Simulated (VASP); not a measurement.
**Si8W3 (a cell with a defect): relaxation of the atoms with PBE**

The system is Si8W3 (a cell with a defect).

```
CELL_PARAMETERS angstrom
3.22920 3.22920 0.00000
-3.22920 3.22920 0.00000
0.00000 0.00000 7.86791
ATOMIC_POSITIONS crystal
Si 0.00000 0.00000 0.33452
Si 0.00000 0.50000 0.83452
Si 0.50000 0.00000 0.83452
Si 0.50000 0.50000 0.33452
Si 0.00000 0.00000 0.66548
Si 0.00000 0.50000 0.16548
Si 0.50000 0.00000 0.16548
Si 0.50000 0.50000 0.66548
W 0.00000 0.00000 0.00000
W 0.00000 0.50000 0.50000
W 0.50000 0.50000 0.00000
```

```
Program                : VASP 6.6.1
Task                   : relaxation of the atoms
Functional             : PBE
Potentials or basis    : VASP PAW PBE potentials, release 64 (Si, W_sv)
Cutoff                 : 520 eV
k mesh                 : 4 × 4 × 3
Occupations            : methfessel-paxton, width 0.1 eV
Spin                   : no spin polarisation
Dipole correction      : no
Further INCAR settings : ALGO = Normal; EDIFF = 1e-07; IBRION = 2; EDIFFG = -0.02; NSW = 90
```

```json
{
 "Energy gained by relaxing": "8.7 meV/atom",
 "Ionic steps": "5",
 "Pressure after relaxing": "-3.1 GPa",
 "Largest force after relaxing": "0.014 eV/Å",
 "Band gap on the k mesh": "zero (bands 37 and 38 overlap by 0.42 eV)"
}
```

Forces on the atoms (eV/Å):
```
Si   0.000  0.000 -0.005
Si   0.000  0.000 -0.008
Si   0.000  0.000 -0.014
Si   0.000  0.000 -0.005
Si   0.000  0.000  0.005
Si   0.000  0.000  0.008
Si   0.000  0.000  0.014
Si   0.000  0.000  0.005
W    0.000  0.000  0.000
W    0.000  0.000  0.000
W    0.000  0.000  0.000
```

Step by step:
| step | energy change (eV) | largest force (eV/Å) | pressure (GPa) |
| --- | --- | --- | --- |
| 1 | 0.0000 | 0.7679 | -2.61 |
| 2 | -0.0900 | 0.1969 | -3.02 |
| 3 | -0.0952 | 0.0651 | -3.09 |
| 4 | -0.0957 | 0.0276 | -3.11 |
| 5 | -0.0958 | 0.0144 | -3.12 |

Final structure:
```
Si W
1.0
     3.22920    3.22920    0.00000
    -3.22920    3.22920    0.00000
     0.00000    0.00000    7.86791
Si W
8 3
Direct
  0.00000 0.00000 0.34086
  0.00000 0.50000 0.83070
  0.50000 0.00000 0.83275
  0.50000 0.50000 0.34086
  0.00000 0.00000 0.65914
  0.00000 0.50000 0.16930
  0.50000 0.00000 0.16725
  0.50000 0.50000 0.65914
  0.00000 0.00000 0.00000
  0.00000 0.50000 0.50000
  0.50000 0.50000 0.00000
```

Levels at points of the mesh, in eV from the Fermi level:
| k point | band 33 | band 34 | band 35 | band 36 | band 37 | band 38 | band 39 | band 40 | band 41 | band 42 |
| --- | --- | --- | --- | --- | --- | --- | --- | --- | --- | --- |
| (0.00, 0.00, 0.00) | -1.05 | -1.05 | -0.62 | -0.59 | -0.16 | -0.16 | 1.04 | 2.18 | 2.18 | 3.05 |
| (0.50, 0.00, 0.00) | -1.57 | -1.43 | -1.26 | -1.15 | -0.29 | 1.11 | 1.19 | 1.47 | 2.42 | 2.51 |
| (0.50, 0.50, 0.00) | -1.52 | -1.52 | -0.68 | -0.26 | -0.24 | 2.47 | 2.47 | 2.62 | 2.62 | 2.89 |

It took 6.2 min on 1 thread of Oxide Virtual Turin-like Processor (shared host), peak memory 0.27 GiB.

Caveat: spin-orbit coupling is left out, which moves the levels of the heavy elements.
